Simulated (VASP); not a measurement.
# Os4F in VASP: single point with LDA

Aim: the single point of Os4F with LDA.

Everything below comes from runs of VASP 6.6.1. Logs are shortened: lines on timing, memory, paths and dates and some standing lists are left out, and cuts for length are marked.

### Step 1. The cell of the first run

The cell holds a slab with vacuum, 5 atoms: a = 2.689 Å, b = 3.802 Å, c = 20.849 Å, α = 90.00°, β = 90.00°, γ = 90.00°.

### Step 2. Single point, LDA

The input, INCAR:

```
SYSTEM = Os4F
ALGO = Normal
DIPOL = 0.5 0.5 0.308
EDIFF = 1E-6
ENCUT = 520
GGA = CA
IDIPOL = 3
ISIF = 2
ISMEAR = 0
LASPH = .True.
LCHARG = .True.
LDIPOL = .True.
LELF = .True.
LREAL = .False.
LVACPOTAV = .True.
LVHAR = .True.
LWAVE = .False.
NBANDS = 28
NELM = 60
PREC = Accurate
SIGMA = 0.1
```

The input, KPOINTS:

```
k-points
0
Gamma
  10 7 1
  0 0 0
```

The input, POSCAR:

```
Os4F
1.0
    2.6886344692      0.0000000000      0.0000000000
    0.0000000000      3.8023033306      0.0000000000
    0.0000000000      0.0000000000     20.8491122169
Os F
4 1
Direct
    0.5000000000      0.5000000000      0.1918546919
    0.0000000000      0.0000000000      0.2563330840
    0.5000000000      0.5000000000      0.3210178915
    0.0000000000      0.0000000000      0.3764722514
    0.3750000000      0.3750000000      0.3961373574
```

Potentials or basis: VASP PAW LDA potentials, release 64 (Os, F).

The run is started by

```sh
> cat potpaw_LDA.64/Os/POTCAR potpaw_LDA.64/F/POTCAR > POTCAR
> mpirun -np 1 vasp_std > vasp.out
```

OUTCAR:

```text
SYSTEM = Os4F
   EDIFF = 1E-6
   ENCUT = 520
   GGA = CA
   ISIF = 2
   ISMEAR = 0
   LASPH = .True.
   LREAL = .False.
   NELM = 60
   PREC = Accurate

 ion  position               nearest neighbor table
   1  0.500  0.500  0.192-   2 2.69   2 2.69   2 2.69   2 2.69   3 2.69
   2  0.000  0.000  0.256-   4 2.50   1 2.69   1 2.69   1 2.69   1 2.69   3 2.69   3 2.69   3 2.69
                             3 2.69
   3  0.500  0.500  0.321-   5 1.67   4 2.60   4 2.60   4 2.60   4 2.60   2 2.69   2 2.69   2 2.69
                             2 2.69   1 2.69
   4  0.000  0.000  0.376-   5 1.79   5 2.24   2 2.50   3 2.60   3 2.60   3 2.60   3 2.60   5 2.61

   5  0.375  0.375  0.396-   3 1.67   4 1.79   4 2.24   4 2.61

  LATTYP: Found a simple orthorhombic cell.
 ALAT       =     2.6886344692
 B/A-ratio  =     1.4142135624
 C/A-ratio  =     7.7545357897

  Lattice vectors:

 A1 = (   2.6886344692,   0.0000000000,   0.0000000000)
 A2 = (   0.0000000000,   3.8023033306,   0.0000000000)
 A3 = (   0.0000000000,   0.0000000000,  20.8491122169)

Analysis of symmetry for initial positions (statically):
=====================================================================
 Subroutine PRICEL returns:
 Original cell was already a primitive cell.

 Routine SETGRP: Setting up the symmetry group for a
 simple orthorhombic supercell.

 Subroutine GETGRP returns: Found  1 space group operations
 (whereof  1 operations were pure point group operations)
 out of a pool of  8 trial point group operations.

The static configuration has the point symmetry C_1 .

Analysis of symmetry for dynamics (positions and initial velocities):
=====================================================================
 Subroutine PRICEL returns:
 Original cell was already a primitive cell.

 Routine SETGRP: Setting up the symmetry group for a
 simple orthorhombic supercell.

 Subroutine GETGRP returns: Found  1 space group operations
 (whereof  1 operations were pure point group operations)
 out of a pool of  8 trial point group operations.

The dynamic configuration has the point symmetry C_1 .

 Subroutine INISYM returns: Found  1 space group operations
 (whereof  1 operations are pure point group operations),
 and found     1 'primitive' translations

----------------------------------------------------------------------------------------

                                     Primitive cell

  volume of cell :     213.1406

  direct lattice vectors                    reciprocal lattice vectors
     2.688634469  0.000000000  0.000000000     0.371936019  0.000000000  0.000000000
[... 102 lines left out ...]
   PSTRESS=    0.0 pullay stress
   NELECT =      39.0000    total number of electrons
   NUPDOWN=      -1.0000    fix difference up-down
   EMIN   =  10.00;   EMAX   =-10.00  energy-range for DOS
   EFERMI =   0.00;   METHOD = LEGACY
   ISMEAR =     0;   SIGMA  =   0.10  broadening in eV -4-tet -1-fermi 0-gaus
   EFERMI_NEDOS =   21; number of points for ismear=-14 and -15
   IALGO  =     38    algorithm
   IMIX   =      4    mixing-type and parameters
     AMIX     =   0.40;   BMIX     =  1.00
     AMIX_MAG =   1.60;   BMIX_MAG =  1.00
  volume/ion in A,a.u.               =      42.63       287.67
  Fermi-wavevector in a.u.,A,eV,Ry     =   0.929411  1.756332 11.752770  0.863804
  Thomas-Fermi vector in A             =   2.055691
   LORBIT       =      0    0 simple, 1 ext, 2 COOP (PROOUT), +10 PAW based schemes
   GGA     = CA    functional components
   LHFCALC =     F    Hartree Fock is set to
   AEXX    =    0.0000 exact exchange contribution
   IVDW    =     0    specifies the selected vdW correction
   LEPSILON=     F    determine dielectric tensor
   LRPA    =     F    only Hartree local field effects (RPA)
 non-spin polarized calculation
 Gauss-broadening in eV      SIGMA  =   0.10
  energy-cutoff  :      520.00
  volume of cell :      213.14
 maximum number of plane-waves:      5788
 NGX is ok and might be reduce to    20

 dipolmoment           0.000000      0.000000      0.114832 electrons x Angstroem

 number of electron      38.9999985 magnetization

 dipolmoment           0.000000      0.000000     -0.069165 electrons x Angstroem

 Free energy of the ion-electron system (eV)
  ---------------------------------------------------
  ext. energy  EPLUGINS =         0.00000000
  ---------------------------------------------------
  free energy    TOTEN  =       -44.64724664 eV

  energy without entropy =      -44.62288599  energy(sigma->0) =      -44.63506632

 E-fermi :  -0.4999     XC(G=0):  -5.1180

 val. band max:       -0.5119669181   @ k =   0.1000  -0.1429   0.0000
 cond. band min:      -0.4916362713   @ k =   0.3000  -0.1429   0.0000
 fundamental gap:      0.0203306468
 Fermi energy:        -0.4999316628

 k-point     1 :       0.0000    0.0000    0.0000
  band No.  band energies     occupation
      1     -29.8203      2.00000
      2     -12.7162      2.00000
      3     -12.0357      2.00000
      4     -11.4585      2.00000
      5     -10.1468      2.00000
      6      -7.6021      2.00000
[... 733 lines left out ...]
     27       4.8813      0.00000
     28       5.4742      0.00000

 [... further k-points ...]

------------------------ aborting loop because EDIFF is reached ----------------------------------------

  FORCE on cell =-STRESS in cart. coord.  units (eV):
  Direction    XX          YY          ZZ          XY          YZ          ZX
  --------------------------------------------------------------------------------------
  -------------------------------------------------------------------------------------
  Total        4.7391428     14.6815873     25.0059959      6.3789562     -2.3620512     -2.0305719
  in kB       35.6241318    110.3614771    187.9700468     47.9506076    -17.7555368    -15.2638068
  external PRESSURE =     111.3185519 kB  Pullay stress =       0.0000000 kB

 VOLUME and BASIS-vectors are now :
 -----------------------------------------------------------------------------
  energy-cutoff  :      520.00
  volume of cell :      213.14
      direct lattice vectors                 reciprocal lattice vectors
     2.688634469  0.000000000  0.000000000     0.371936019  0.000000000  0.000000000
     0.000000000  3.802303331  0.000000000     0.000000000  0.262998481  0.000000000
     0.000000000  0.000000000 20.849112217     0.000000000  0.000000000  0.047963673

 POSITION                                       TOTAL-FORCE (eV/Angst)
 -----------------------------------------------------------------------------------
      1.34432      1.90115      4.00000         0.093710     -0.073433      1.991049
      0.00000      0.00000      5.34432        -0.316420     -0.744017     -3.303283
      1.34432      1.90115      6.69294         2.395123      4.926951    -14.613992
      0.00000      0.00000      7.84911        -2.925898     -7.013737     -2.573164
      1.00824      1.42586      8.25911         0.753485      2.904236     18.499390
 -----------------------------------------------------------------------------------
    total drift:                               -0.000007     -0.000207      0.001386

  FREE ENERGIE OF THE ION-ELECTRON SYSTEM (eV)
  ---------------------------------------------------
  free  energy   TOTEN  =       -44.6472466410 eV

  energy  without entropy=      -44.6228859935  energy(sigma->0) =      -44.63506632

 vacuum level on the upper side and lower side of the slab         3.577         4.786
```

Wall time 7 min (1 thread of Intel Xeon 8481C, shared host); peak memory 0.35 GiB.

What came out:

| Quantity | Value |
| --- | --- |
| Free energy | -44.6472 eV |
| Largest force | 18.741 eV/Å |
| Band gap on the k mesh | zero (an odd number of electrons rules out a gap without spin polarisation) |

Forces in eV/Å, atoms in the order of the input:
```
Os    0.094  -0.073   1.991
Os   -0.316  -0.744  -3.303
Os    2.395   4.927 -14.614
Os   -2.926  -7.014  -2.573
F     0.753   2.904  18.499
```

Caveat: spin-orbit coupling is left out, which moves the levels of the heavy elements.

The gap in the log of VASP goes by the Fermi energy; the results here count the filled bands.